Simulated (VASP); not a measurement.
# LiSi2S4 (P4/mmm) in VASP: single point with PBE

Aim: the single point of LiSi2S4 with PBE.

Everything below comes from runs of VASP 6.6.1. Logs are shortened: lines on timing, memory, paths and dates and some standing lists are left out, and cuts for length are marked.

## 1. The cell of the first run

It takes space group P4/mmm (No. 123, tetragonal). Conventional cell: a = 6.871 Å, b = 6.871 Å, c = 2.505 Å, α = 90.00°, β = 90.00°, γ = 90.00°. Li (site symmetry 4/mmm) has 2 Li at 2.51 Å and 8 S at 2.68 Å within 3.3 Å. Si (site symmetry mmm) has 4 S at 2.43 Å and 2 Si at 2.51 Å within 3.2 Å. Within 3.2 Å of S (site symmetry m2m) lie 2 Si at 2.43 Å and 2 S at 2.51 Å and 2 Li at 2.68 Å.

## 2. Single point, PBE

Contents of INCAR:

```
SYSTEM = LiSi2S4
PREC = Accurate
ENCUT = 520
EDIFF = 1E-7
ISMEAR = 0
SIGMA = 0.1
LREAL = .False.
LASPH = .True.
NELM = 100
ALGO = Fast
ISIF = 2
LWAVE = .False.
LCHARG = .False.
GGA = PE
NBANDS = 26
```

Contents of KPOINTS:

```
Automatic mesh
0
Gamma
  6 6 16
  0 0 0
```

Contents of POSCAR:

```
LiSi2S4
1.0
    6.8712451146      0.0000000000      0.0000000000
    0.0000000000      6.8712451146      0.0000000000
    0.0000000000      0.0000000000      2.5053900844
Li Si S
1 2 4
Direct
    0.5000000000      0.5000000000      0.5000000000
    0.0000000000      0.5000000000      0.0000000000
    0.5000000000      0.0000000000      0.0000000000
    0.7432658345      0.7432658345      0.0000000000
    0.2567341655      0.2567341655      0.0000000000
    0.2567341655      0.7432658345      0.0000000000
    0.7432658345      0.2567341655      0.0000000000
```

Potentials or basis: VASP PAW PBE potentials, release 64 (Li_sv, Si, S).

Command:

```
cat potpaw_PBE.64/Li_sv/POTCAR potpaw_PBE.64/Si/POTCAR potpaw_PBE.64/S/POTCAR > POTCAR
mpirun -np 1 vasp_std > vasp.out
```

OUTCAR:

```text
SYSTEM = LiSi2S4
   PREC = Accurate
   ENCUT = 520
   EDIFF = 1E-7
   ISMEAR = 0
   LREAL = .False.
   LASPH = .True.
   NELM = 100
   ISIF = 2
   GGA = PE

 ion  position               nearest neighbor table
   1  0.500  0.500  0.500-   4 2.68   5 2.68   6 2.68   7 2.68   4 2.68   5 2.68   6 2.68   7 2.68

   2  0.000  0.500  0.000-   4 2.43   5 2.43   6 2.43   7 2.43
   3  0.500  0.000  0.000-   4 2.43   5 2.43   6 2.43   7 2.43
   4  0.743  0.743  0.000-   2 2.43   3 2.43   1 2.68   1 2.68
   5  0.257  0.257  0.000-   2 2.43   3 2.43   1 2.68   1 2.68
   6  0.257  0.743  0.000-   2 2.43   3 2.43   1 2.68   1 2.68
   7  0.743  0.257  0.000-   2 2.43   3 2.43   1 2.68   1 2.68

  LATTYP: Found a simple tetragonal cell.
 ALAT       =     6.8712451146
 C/A-ratio  =     0.3646195184

  Lattice vectors:

 A1 = (   6.8712451146,   0.0000000000,   0.0000000000)
 A2 = (   0.0000000000,   6.8712451146,   0.0000000000)
 A3 = (   0.0000000000,   0.0000000000,   2.5053900844)

Analysis of symmetry for initial positions (statically):
=====================================================================
 Subroutine PRICEL returns:
 Original cell was already a primitive cell.

 Routine SETGRP: Setting up the symmetry group for a
 simple tetragonal supercell.

 Subroutine GETGRP returns: Found 16 space group operations
 (whereof 16 operations were pure point group operations)
 out of a pool of 16 trial point group operations.

The static configuration has the point symmetry D_4h.

Analysis of symmetry for dynamics (positions and initial velocities):
=====================================================================
 Subroutine PRICEL returns:
 Original cell was already a primitive cell.

 Routine SETGRP: Setting up the symmetry group for a
 simple tetragonal supercell.

 Subroutine GETGRP returns: Found 16 space group operations
 (whereof 16 operations were pure point group operations)
 out of a pool of 16 trial point group operations.

The dynamic configuration has the point symmetry D_4h.

 Subroutine INISYM returns: Found 16 space group operations
 (whereof 16 operations are pure point group operations),
 and found     1 'primitive' translations

----------------------------------------------------------------------------------------

                                     Primitive cell

  volume of cell :     118.2895

  direct lattice vectors                    reciprocal lattice vectors
     6.871245115  0.000000000  0.000000000     0.145534031  0.000000000  0.000000000
[... 104 lines left out ...]
   POTIM  = 0.5000    time-step for ionic-motion
   TEBEG  =    0.0;   TEEND  =   0.0 temperature during run
   PSTRESS=    0.0 pullay stress
   NELECT =      35.0000    total number of electrons
   NUPDOWN=      -1.0000    fix difference up-down
   EMIN   =  10.00;   EMAX   =-10.00  energy-range for DOS
   EFERMI =   0.00;   METHOD = LEGACY
   ISMEAR =     0;   SIGMA  =   0.10  broadening in eV -4-tet -1-fermi 0-gaus
   EFERMI_NEDOS =   21; number of points for ismear=-14 and -15
   IALGO  =     68    algorithm
   IMIX   =      4    mixing-type and parameters
     AMIX     =   0.40;   BMIX     =  1.00
     AMIX_MAG =   1.60;   BMIX_MAG =  1.00
  volume/ion in A,a.u.               =      16.90       114.04
  Fermi-wavevector in a.u.,A,eV,Ry     =   1.090893  2.061489 16.191576  1.190047
  Thomas-Fermi vector in A             =   2.227127
   LORBIT       =      0    0 simple, 1 ext, 2 COOP (PROOUT), +10 PAW based schemes
   GGA     = PE    functional components
   LHFCALC =     F    Hartree Fock is set to
   AEXX    =    0.0000 exact exchange contribution
   IVDW    =     0    specifies the selected vdW correction
   LEPSILON=     F    determine dielectric tensor
   LRPA    =     F    only Hartree local field effects (RPA)
 non-spin polarized calculation
 RMM-DIIS sequential band-by-band and
 Gauss-broadening in eV      SIGMA  =   0.10
  energy-cutoff  :      520.00
  volume of cell :      118.29
 maximum number of plane-waves:      3220
 NGX is ok and might be reduce to    54
   NGX = 25   NGY = 25   NGZ =  9

 number of electron      35.0000008 magnetization

 Free energy of the ion-electron system (eV)
  ---------------------------------------------------
  ext. energy  EPLUGINS =         0.00000000
  ---------------------------------------------------
  free energy    TOTEN  =       -30.76907057 eV

  energy without entropy =      -30.75860406  energy(sigma->0) =      -30.76383731

 E-fermi :   5.9770     XC(G=0):  -9.8933

 val. band max:        5.9756658724   @ k =   0.3333   0.1667   0.1875
 cond. band min:       6.0071924505   @ k =   0.3333   0.0000   0.4375
 fundamental gap:      0.0315265781
 Fermi energy:         5.9769699798

 k-point     1 :       0.0000    0.0000    0.0000
  band No.  band energies     occupation
      1     -39.9786      2.00000
      2      -9.6477      2.00000
      3      -8.5827      2.00000
      4      -8.5827      2.00000
      5      -7.8317      2.00000
      6      -5.1545      2.00000
[... 685 lines left out ...]
     25      11.4145      0.00000
     26      13.3184      0.00000

 [... further k-points ...]

------------------------ aborting loop because EDIFF is reached ----------------------------------------

  FORCE on cell =-STRESS in cart. coord.  units (eV):
  Direction    XX          YY          ZZ          XY          YZ          ZX
  --------------------------------------------------------------------------------------
  -------------------------------------------------------------------------------------
  Total       -0.0793694     -0.0793694     -0.1484457      0.0000000      0.0000000      0.0000000
  in kB       -1.0750217     -1.0750217     -2.0106287      0.0000000      0.0000000      0.0000000
  external PRESSURE =      -1.3868907 kB  Pullay stress =       0.0000000 kB

 VOLUME and BASIS-vectors are now :
 -----------------------------------------------------------------------------
  energy-cutoff  :      520.00
  volume of cell :      118.29
      direct lattice vectors                 reciprocal lattice vectors
     6.871245115  0.000000000  0.000000000     0.145534031  0.000000000  0.000000000
     0.000000000  6.871245115  0.000000000     0.000000000  0.145534031  0.000000000
     0.000000000  0.000000000  2.505390084     0.000000000  0.000000000  0.399139442

 POSITION                                       TOTAL-FORCE (eV/Angst)
 -----------------------------------------------------------------------------------
      3.43562      3.43562      1.25270         0.000000      0.000000      0.000000
      0.00000      3.43562      0.00000         0.000000      0.000000      0.000000
      3.43562      0.00000      0.00000         0.000000      0.000000      0.000000
      5.10716      5.10716      0.00000         0.001283      0.001283     -0.000000
      1.76408      1.76408      0.00000        -0.001283     -0.001283      0.000000
      1.76408      5.10716      0.00000        -0.001283      0.001283      0.000000
      5.10716      1.76408      0.00000         0.001283     -0.001283     -0.000000
 -----------------------------------------------------------------------------------
    total drift:                                0.000000     -0.000000     -0.000000

  FREE ENERGIE OF THE ION-ELECTRON SYSTEM (eV)
  ---------------------------------------------------
  free  energy   TOTEN  =       -30.7690705653 eV

  energy  without entropy=      -30.7586040623  energy(sigma->0) =      -30.76383731
```

OSZICAR:

```text
N       E                     dE             d eps       ncg     rms          rms(c)
DAV:   1     0.171547929878E+03    0.17155E+03   -0.14843E+04  4680   0.121E+03
DAV:   2    -0.144223646992E+02   -0.18597E+03   -0.17689E+03  6020   0.229E+02
DAV:   3    -0.303075154002E+02   -0.15885E+02   -0.15695E+02  7554   0.615E+01
[... 14 lines left out ...]
RMM:  18    -0.307690695922E+02   -0.88229E-06   -0.73992E-06  6152   0.994E-03    0.255E-04
RMM:  19    -0.307690701058E+02   -0.51361E-06   -0.39661E-06  5698   0.768E-03    0.199E-04
RMM:  20    -0.307690703600E+02   -0.25427E-06   -0.21702E-06  5272   0.612E-03    0.145E-04
RMM:  21    -0.307690704908E+02   -0.13080E-06   -0.11934E-06  5029   0.515E-03    0.161E-04
RMM:  22    -0.307690705653E+02   -0.74424E-07   -0.72582E-07  4721   0.449E-03
   1 F= -.30769071E+02 E0= -.30763837E+02  d E =-.104665E-01
```

stdout:

```text
POSCAR found type information on POSCAR LiSiS
[... 33 lines left out ...]
 num prob WARNING in EDDRMM: call to ZHEGV failed, returncode =   8  4     20
 num prob  num prob  num prob  num prob  num prob  num prob  num prob  num prob  num prob  num prob  num prob  num prob  num prob  num prob  num prob  num prob  num prob  num prob  num prob  num prob  num prob  num prob  num prob  num prob  num prob  num prob  num prob  num prob  num prob  num prob  num prob  num prob  num prob  num prob WARNING in EDDRMM: call to ZHEGV failed, returncode =   8  4     15
 num prob  num prob  num prob  num prob  num prob  num prob  num prob  num prob  num prob WARNING in EDDRMM: call to ZHEGV failed, returncode =   6  3     20
```

Run time: 4.8 min. Hardware: 1 thread of Intel Xeon Platinum 8488C (Sapphire Rapids), shared host; peak memory 0.37 GiB.

What came out:

```
Free energy            : -30.7691 eV
Band gap on the k mesh : zero (an odd number of electrons rules out a gap without spin polarisation)
```

Levels at points of the mesh, in eV from the Fermi level:
| k point | band 15 | band 16 | band 17 | band 18 | band 19 | band 20 | band 21 | band 22 |
| --- | --- | --- | --- | --- | --- | --- | --- | --- |
| (0.00, 0.00, 0.00) | 0.07 | 0.29 | 0.29 | 3.55 | 3.69 | 3.87 | 3.99 | 3.99 |
| (0.50, 0.00, 0.00) | -2.15 | 3.36 | 3.37 | 3.52 | 3.71 | 3.81 | 4.10 | 4.17 |
| (0.50, 0.50, 0.00) | -1.33 | 0.61 | 1.33 | 3.88 | 3.91 | 3.91 | 4.06 | 6.20 |
| (0.00, 0.00, 0.50) | -1.70 | -1.63 | -1.14 | -0.32 | -0.32 | 0.66 | 2.74 | 2.74 |
| (0.50, 0.00, 0.50) | -2.64 | -2.21 | -1.71 | -0.08 | 0.18 | 0.65 | 1.19 | 3.99 |
| (0.50, 0.50, 0.50) | -2.64 | -1.79 | -1.10 | -1.10 | -0.81 | 2.55 | 2.55 | 3.00 |

Caveat: the cutoff is under 1.25 times the usual one of these potentials, so pressure, stress and relaxed cells hold a basis-set (Pulay) error.
